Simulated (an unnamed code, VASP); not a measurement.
**AlBPN in VASP and in the unnamed code**

```
B P Al N
1.0
     3.21603    0.00000    0.00000
     0.00000    4.54816    0.00000
     0.00000    0.00000    6.29076
B P Al N
2 2 2 2
Direct
  0.00000 0.95015 0.97698
  0.50000 0.45015 0.27864
  0.50000 0.20475 0.01615
  0.00000 0.70475 0.23947
  0.00000 0.05517 0.51718
  0.50000 0.55517 0.73844
  0.50000 0.28992 0.50130
  0.00000 0.78992 0.75432
```

Alike in both runs: functional PBE; k mesh 8 × 6 × 4; occupations gaussian, width 0.03 eV; no spin polarisation.

The unnamed code relaxed the structure, and its values are those at the end. VASP's run is a single point on that final structure, the one shown.

```csv
,VASP,unnamed code
version,VASP 6.6.1,unnamed code
potentials or method,"VASP PAW PBE potentials, release 64 (B, P, Al, N), cutoff 520 eV","scalar-relativistic, plane waves, PAW"
valence electrons in the cell,32,32
```

|  | VASP | unnamed code | unnamed code less VASP |
| --- | --- | --- | --- |
| gap on the k mesh at the Fermi level (eV) | 0.98 | 0.98 | +0.003 |
| least direct gap on the mesh (eV) | 1.45 | 1.46 | +0.003 |
| rms of the force components (eV/Å) | 0.015 | 0.006 | -0.0095 |

Time and hardware:

- unnamed code: 33 s of wall time on 2 threads of an AMD EPYC 7R13 (Zen 3), started by `dft run input.yaml --threads 2 --pin off --max-ram 32768MiB --backend cpu --events-out ev --progress --plain --runs-dir out`.

Each time is that of a single run on a shared host, so it is rough. The unnamed code's time covers its whole relaxation, of 7 steps. The unnamed code was a development build.
